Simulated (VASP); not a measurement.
# Pb (P6/mmm) in VASP: notebook

Pb is run at these levels: r2SCAN; tasks: single point.

Program: VASP 6.6.1. These are calculated values, not measurements. Logs are shortened: lines on timing, memory, paths and dates and some standing lists are left out, and cuts for length are marked.

## (1) The cell of the first run

It takes space group P6/mmm (No. 191, hexagonal). The conventional cell has a = 5.789 Å, b = 5.789 Å, c = 3.494 Å, α = 90.00°, β = 90.00°, γ = 120.00°. Pb (site symmetry 6/mmm) has 14 Pb at 3.49 to 3.77 Å within 4.6 Å. Pb (site symmetry -6m2) has 11 Pb at 3.34 to 3.77 Å within 4.4 Å.

This isn't the form of Pb at room conditions, which is fcc.

## (2) Single point, r2SCAN (33.80 Å³/atom)

POSCAR reads:

```
Pb
1.0
    5.7889336023      0.0000000000      0.0000000000
   -2.8944668012      5.0133635604      0.0000000000
    0.0000000000      0.0000000000      3.4935229701
Pb
3
Direct
    1.0000000000      1.0000000000      0.0000000000
    0.3333333333      0.6666666667      0.5000000000
    0.6666666667      0.3333333333      0.5000000000
```

INCAR.step1 reads:

```
PREC = Accurate ; ENCUT = 520
ISMEAR = -1 ; SIGMA = 0.1
LREAL = F ; LASPH = T
NELM = 100 ; NBANDS = 28
GGA = PE ; ALGO = Normal
EDIFF = 1E-4 ; LWAVE = T
LCHARG = F
```

INCAR.step2 reads:

```
PREC = Accurate ; ENCUT = 520
EDIFF = 1E-6 ; ISMEAR = -1
SIGMA = 0.1 ; LREAL = F
LASPH = T ; NELM = 100
ALGO = Normal ; ISIF = 2
LWAVE = F ; LCHARG = F
METAGGA = R2SCAN ; LMIXTAU = T
NBANDS = 28 ; ISTART = 1
```

KPOINTS reads:

```
Automatic mesh
0
Gamma
  7 7 10
```

Potentials or basis: VASP PAW PBE potentials, release 64 (Pb_d).

Started as:

```console
cat potpaw_PBE.64/Pb_d/POTCAR > POTCAR
cp INCAR.step1 INCAR
mpirun -np 1 vasp_std > vasp.out
cp INCAR.step2 INCAR
mpirun -np 1 vasp_std > vasp.out
```

OUTCAR:

```text
PREC = Accurate
   ENCUT = 520
   EDIFF = 1E-6
   ISMEAR = -1
   LREAL = F
   LASPH = T
   NELM = 100
   ISIF = 2
   METAGGA = R2SCAN
   ISTART = 1

 ion  position               nearest neighbor table
   1  0.000  0.000  0.000-   2 3.77   3 3.77   2 3.77   3 3.77   3 3.77   3 3.77   2 3.77   2 3.77
                             3 3.77   3 3.77   2 3.77   2 3.77
   2  0.333  0.667  0.500-   3 3.34   3 3.34   3 3.34   1 3.77   1 3.77   1 3.77   1 3.77   1 3.77
                             1 3.77
   3  0.667  0.333  0.500-   2 3.34   2 3.34   2 3.34   1 3.77   1 3.77   1 3.77   1 3.77   1 3.77
                             1 3.77

  LATTYP: Found a hexagonal cell.
 ALAT       =     5.7889336023
 C/A-ratio  =     0.6034829919

  Lattice vectors:

 A1 = (   5.7889336023,   0.0000000000,   0.0000000000)
 A2 = (  -2.8944668012,   5.0133635604,   0.0000000000)
 A3 = (   0.0000000000,   0.0000000000,   3.4935229701)

Analysis of symmetry for initial positions (statically):
=====================================================================
 Subroutine PRICEL returns:
 Original cell was already a primitive cell.

 Routine SETGRP: Setting up the symmetry group for a
 hexagonal supercell.

 Subroutine GETGRP returns: Found 24 space group operations
 (whereof 24 operations were pure point group operations)
 out of a pool of 24 trial point group operations.

The static configuration has the point symmetry D_6h.

Analysis of symmetry for dynamics (positions and initial velocities):
=====================================================================
 Subroutine PRICEL returns:
 Original cell was already a primitive cell.

 Routine SETGRP: Setting up the symmetry group for a
 hexagonal supercell.

 Subroutine GETGRP returns: Found 24 space group operations
 (whereof 24 operations were pure point group operations)
 out of a pool of 24 trial point group operations.

The dynamic configuration has the point symmetry D_6h.

 Subroutine INISYM returns: Found 24 space group operations
 (whereof 24 operations are pure point group operations),
 and found     1 'primitive' translations

----------------------------------------------------------------------------------------

                                     Primitive cell

  volume of cell :     101.3891

  direct lattice vectors                    reciprocal lattice vectors
     5.788933602  0.000000000  0.000000000     0.172743387  0.099733441  0.000000000
    -2.894466801  5.013363560  0.000000000     0.000000000  0.199466882  0.000000000
     0.000000000  0.000000000  3.493522970     0.000000000  0.000000000  0.286244003

  length of vectors
     5.788933602  5.788933602  3.493522970     0.199466882  0.199466882  0.286244003

  position of ions in fractional coordinates (direct lattice)
     0.000000000  0.000000000  0.000000000
     0.333333333  0.666666667  0.500000000
     0.666666667  0.333333333  0.500000000

  ion indices of the primitive-cell ions
   primitive index   ion index
                 1           1
                 2           2
                 3           3

----------------------------------------------------------------------------------------

 KPOINTS: Automatic mesh

Automatic generation of k-mesh.
 Grid dimensions read from file:
 generate k-points for:    7    7   10

 Generating k-lattice:

  Cartesian coordinates                     Fractional coordinates (reciprocal lattice)
     0.024677627  0.014247634  0.000000000     0.142857143  0.000000000  0.000000000
     0.000000000  0.028495269  0.000000000     0.000000000  0.142857143  0.000000000
     0.000000000  0.000000000  0.028624400     0.000000000  0.000000000  0.100000000

  Length of vectors
     0.028495269  0.028495269  0.028624400

  Shift w.r.t. Gamma in fractional coordinates (k-lattice)
     0.000000000  0.000000000  0.000000000

 Subroutine IBZKPT returns following result:
 ===========================================

 Found     48 irreducible k-points:

 Following reciprocal coordinates:
            Coordinates               Weight
  0.000000  0.000000  0.000000      1.000000
  0.142857 -0.000000  0.000000      6.000000
  0.285714  0.000000  0.000000      6.000000
  0.428571  0.000000  0.000000      6.000000
  0.142857  0.142857  0.000000      6.000000
  0.285714  0.142857  0.000000     12.000000
[... 16 lines left out ...]
  0.428571  0.142857  0.200000     12.000000
  0.285714  0.285714  0.200000     12.000000
 [... further k-points ...]
   k-points           NKPTS =     48   k-points in BZ     NKDIM =     48   number of bands    NBANDS=     28
   number of dos      NEDOS =    301   number of ions     NIONS =      3
   total plane-waves  NPLWV =  64512
   dimension x,y,z NGX =    48 NGY =   48 NGZ =   28
   dimension x,y,z NGXF=    96 NGYF=   96 NGZF=   56
   ions per type =               3
   NGX,Y,Z   is equivalent  to a cutoff of  13.78, 13.78, 13.32 a.u.
   NGXF,Y,Z  is equivalent  to a cutoff of  27.57, 27.57, 26.65 a.u.
 SYSTEM =  unknown system
   PREC   = accura    normal or accurate (medium, high low for compatibility)
   ISTART =      1    job   : 0-new  1-cont  2-samecut
   ICHARG =      0    charge: 1-file 2-atom 10-const
   ISPIN  =      1    spin polarized calculation?
   LNONCOLLINEAR =      F non collinear calculations
   LSORBIT =      F    spin-orbit coupling
   LASPH  =      T    aspherical Exc in radial PAW
   ENCUT  =  520.0 eV  38.22 Ry    6.18 a.u.  10.76 10.76  6.50*2*pi/ulx,y,z
   NELM   =    100;   NELMIN=  2; NELMDL=  0     # of ELM steps
   EDIFF  = 0.1E-05   stopping-criterion for ELM
   LREAL  =      F    real-space projection
   EDIFFG = 0.1E-04   stopping-criterion for IOM
   NSW    =      0    number of steps for IOM
   IBRION =     -1    ionic relax: 0-MD 1-quasi-New 2-CG
   NFREE  =      0    steps in history (QN), initial steepest desc. (CG)
   ISIF   =      2    stress and relaxation
   ISYM   =      2    0-nonsym 1-usesym 2-fastsym
   POTIM  = 0.5000    time-step for ionic-motion
   TEBEG  =    0.0;   TEEND  =   0.0 temperature during run
   PSTRESS=    0.0 pullay stress
   NELECT =      42.0000    total number of electrons
   NUPDOWN=      -1.0000    fix difference up-down
   EMIN   =  10.00;   EMAX   =-10.00  energy-range for DOS
   EFERMI =   0.00;   METHOD = LEGACY
   ISMEAR =    -1;   SIGMA  =   0.10  broadening in eV -4-tet -1-fermi 0-gaus
   EFERMI_NEDOS =   21; number of points for ismear=-14 and -15
   IALGO  =     38    algorithm
   IMIX   =      4    mixing-type and parameters
     AMIX     =   0.40;   BMIX     =  1.00
     AMIX_MAG =   1.60;   BMIX_MAG =  1.00
  volume/ion in A,a.u.               =      33.80       228.07
  Fermi-wavevector in a.u.,A,eV,Ry     =   1.220377  2.306179 20.263441  1.489321
  Thomas-Fermi vector in A             =   2.355597
   LORBIT       =      0    0 simple, 1 ext, 2 COOP (PROOUT), +10 PAW based schemes
   METAGGA = R2SCAN    functional components
   LHFCALC =     F    Hartree Fock is set to
   AEXX    =    0.0000 exact exchange contribution
   IVDW    =     0    specifies the selected vdW correction
   LEPSILON=     F    determine dielectric tensor
   LRPA    =     F    only Hartree local field effects (RPA)
 non-spin polarized calculation
  energy-cutoff  :      520.00
  volume of cell :      101.39
 maximum number of plane-waves:      2773
 NGX is ok and might be reduce to    48

 number of electron      42.0000003 magnetization

 Free energy of the ion-electron system (eV)
  ---------------------------------------------------
  ext. energy  EPLUGINS =         0.00000000
  ---------------------------------------------------
  free energy    TOTEN  =      -168.65710429 eV

  energy without entropy =     -168.59719791  energy(sigma->0) =     -168.62715110

 E-fermi :   6.0079     XC(G=0): -10.3319

 val. band max:        5.9985116322   @ k =   0.4286   0.1429   0.2000
 cond. band min:       6.0335046402   @ k =   0.1429   0.1429   0.2000
 fundamental gap:      0.0349930080
 Fermi energy:         6.0078669594

 k-point     1 :       0.0000    0.0000    0.0000
  band No.  band energies     occupation
      1     -11.8498      2.00000
      2     -11.7214      2.00000
      3     -11.7214      2.00000
      4     -11.6576      2.00000
      5     -11.6576      2.00000
      6     -11.6512      2.00000
[... 20 lines left out ...]
     27      13.1561      0.00000
     28      13.3208      0.00000

 k-point     2 :       0.1429   -0.0000    0.0000
  band No.  band energies     occupation
      1     -11.8483      2.00000
      2     -11.7231      2.00000
      3     -11.7230      2.00000
      4     -11.6589      2.00000
      5     -11.6572      2.00000
      6     -11.6493      2.00000
[... 20 lines left out ...]
     27      13.0801      0.00000
     28      13.2227      0.00000

 k-point     3 :       0.2857    0.0000    0.0000
  band No.  band energies     occupation
      1     -11.8452      2.00000
      2     -11.7306      2.00000
      3     -11.7267      2.00000
      4     -11.6618      2.00000
      5     -11.6554      2.00000
      6     -11.6420      2.00000
[... 20 lines left out ...]
     27      12.6998      0.00000
     28      13.5316      0.00000

 k-point     4 :       0.4286    0.0000    0.0000
  band No.  band energies     occupation
      1     -11.8429      2.00000
      2     -11.7404      2.00000
      3     -11.7293      2.00000
      4     -11.6641      2.00000
      5     -11.6526      2.00000
      6     -11.6298      2.00000
[... 20 lines left out ...]
     27      12.4703      0.00000
     28      13.8208      0.00000

 k-point     5 :       0.1429    0.1429    0.0000
  band No.  band energies     occupation
      1     -11.8461      2.00000
      2     -11.7272      2.00000
      3     -11.7265      2.00000
      4     -11.6603      2.00000
      5     -11.6567      2.00000
      6     -11.6446      2.00000
[... 20 lines left out ...]
     27      12.6495      0.00000
     28      13.4284      0.00000

 k-point     6 :       0.2857    0.1429    0.0000
  band No.  band energies     occupation
      1     -11.8434      2.00000
      2     -11.7358      2.00000
      3     -11.7312      2.00000
      4     -11.6617      2.00000
      5     -11.6548      2.00000
      6     -11.6339      2.00000
[... 463 lines left out ...]
      5     -11.6986      2.00000
      6     -11.5562      2.00000
[... 20 lines left out ...]
     27      11.6328      0.00000
     28      14.0013      0.00000

 k-point    22 :       0.2857    0.1429    0.2000
  band No.  band energies     occupation
      1     -11.7507      2.00000
      2     -11.7305      2.00000
      3     -11.7281      2.00000
      4     -11.7006      2.00000
      5     -11.6957      2.00000
      6     -11.5680      2.00000
[... 20 lines left out ...]
     27      11.1416      0.00000
     28      13.9443      0.00000

 k-point    23 :       0.4286    0.1429    0.2000
  band No.  band energies     occupation
      1     -11.7504      2.00000
      2     -11.7302      2.00000
      3     -11.7278      2.00000
      4     -11.7012      2.00000
      5     -11.6925      2.00000
      6     -11.5813      2.00000
[... 20 lines left out ...]
     27      10.6277      0.00000
     28      13.6902      0.00000

 k-point    24 :       0.2857    0.2857    0.2000
  band No.  band energies     occupation
      1     -11.7505      2.00000
      2     -11.7298      2.00000
      3     -11.7292      2.00000
      4     -11.6942      2.00000
      5     -11.6937      2.00000
      6     -11.5934      2.00000
[... 20 lines left out ...]
     27      11.2675      0.00000
     28      14.5914      0.00000

 [... further k-points ...]
[... 5 lines left out ...]
  --------------------------------------------------------------------------------------
  -------------------------------------------------------------------------------------
  Total       -1.5519282     -1.5519282     -2.0869537      0.0000000      0.0000000      0.0000000
  in kB      -24.5239732    -24.5239732    -32.9785852      0.0000000      0.0000000      0.0000000
  external PRESSURE =     -27.3421772 kB  Pullay stress =       0.0000000 kB

 VOLUME and BASIS-vectors are now :
 -----------------------------------------------------------------------------
  energy-cutoff  :      520.00
  volume of cell :      101.39
      direct lattice vectors                 reciprocal lattice vectors
     5.788933602  0.000000000  0.000000000     0.172743387  0.099733441  0.000000000
    -2.894466801  5.013363560  0.000000000     0.000000000  0.199466882  0.000000000
     0.000000000  0.000000000  3.493522970     0.000000000  0.000000000  0.286244003

 POSITION                                       TOTAL-FORCE (eV/Angst)
 -----------------------------------------------------------------------------------
      0.00000      0.00000      0.00000         0.000000      0.000000      0.000000
     -0.00000      3.34224      1.74676        -0.000000      0.000000      0.000000
      2.89447      1.67112      1.74676         0.000000     -0.000000      0.000000
 -----------------------------------------------------------------------------------
    total drift:                               -0.000000      0.000000     -0.000000

  FREE ENERGIE OF THE ION-ELECTRON SYSTEM (eV)
  ---------------------------------------------------
  free  energy   TOTEN  =      -168.6571042874 eV

  energy  without entropy=     -168.5971979098  energy(sigma->0) =     -168.62715110
```

Run time: 5.7 min. Hardware: 1 thread of Intel Xeon Platinum 8488C (Sapphire Rapids), shared host; peak memory 0.31 GiB.

Results:

| Quantity | Value |
| --- | --- |
| Free energy | -168.6571 eV |
| Pressure | -2.7 GPa |
| Band gap on the k mesh | zero (bands 21 and 22 overlap by 3.61 eV) |

Stress tensor (GPa, compression positive):
```
-2.45  0.00  0.00
 0.00 -2.45  0.00
 0.00  0.00 -3.30
```

Caveat: the PAW data sets were made with another functional, which shifts forces and pressure a little; spin-orbit coupling is left out, which moves the levels of the heavy elements.

## (3) Single point, r2SCAN (35.05 Å³/atom)

This run uses another cell than the first one, of 35.05 Å³/atom.

POSCAR reads:

```
Pb
1.0
    5.8595373119      0.0000000000      0.0000000000
   -2.9297686560      5.0745081665      0.0000000000
    0.0000000000      0.0000000000      3.5361311080
Pb
3
Direct
    1.0000000000      1.0000000000      0.0000000000
    0.3333333333      0.6666666667      0.5000000000
    0.6666666667      0.3333333333      0.5000000000
```

INCAR.step1 reads:

```
SYSTEM = Pb
ALGO = Normal
EDIFF = 1E-4
ENCUT = 520
GGA = PE
ISMEAR = -1
LASPH = .TRUE.
LCHARG = .FALSE.
LREAL = .FALSE.
LWAVE = .TRUE.
NBANDS = 28
NELM = 100
PREC = Accurate
SIGMA = 0.1
```

INCAR.step2 reads:

```
SYSTEM = Pb
ALGO = Normal
EDIFF = 1E-7
ENCUT = 520
ISIF = 2
ISMEAR = -1
ISTART = 1
LASPH = .TRUE.
LCHARG = .FALSE.
LMIXTAU = .TRUE.
LREAL = .FALSE.
LWAVE = .FALSE.
METAGGA = R2SCAN
NBANDS = 28
NELM = 100
PREC = Accurate
SIGMA = 0.1
```

KPOINTS reads:

```
k-points
0
G
  7 7 10
  0 0 0
```

Potentials or basis: VASP PAW PBE potentials, release 64 (Pb_d).

Started as:

```console
cat potpaw_PBE.64/Pb_d/POTCAR > POTCAR
cp INCAR.step1 INCAR
mpirun -np 1 vasp_std > vasp.out
cp INCAR.step2 INCAR
mpirun -np 1 vasp_std > vasp.out
```

Run time: 4.9 min. Hardware: 1 thread of Intel Xeon Platinum 8488C (Sapphire Rapids), shared host; peak memory 0.31 GiB.

It converged, with:

| Property | Result |
| --- | --- |
| Free energy | -168.5828 eV |
| Pressure | -3.7 GPa |
| Band gap on the k mesh | zero (bands 21 and 22 overlap by 3.41 eV) |

Stress tensor (GPa, compression positive):
```
-3.44  0.00  0.00
 0.00 -3.44  0.00
 0.00  0.00 -4.25
```

Levels at points of the mesh, in eV from the Fermi level:
```tsv
k point	band 18	band 19	band 20	band 21	band 22	band 23	band 24	band 25
(0.00, 0.00, 0.00)	-7.39	-1.81	-1.81	-1.66	-1.66	2.93	6.75	6.75
(0.00, 0.00, 0.50)	-5.81	-2.08	-1.23	-0.23	-0.23	-0.19	1.06	1.06
```

Caveat: the cell stands under tension; the PAW data sets were made with another functional, which shifts forces and pressure a little; spin-orbit coupling is left out, which moves the levels of the heavy elements.

(Continued in part 2 of 2.)

The gap in the log of VASP goes by the Fermi energy; the results here count the filled bands.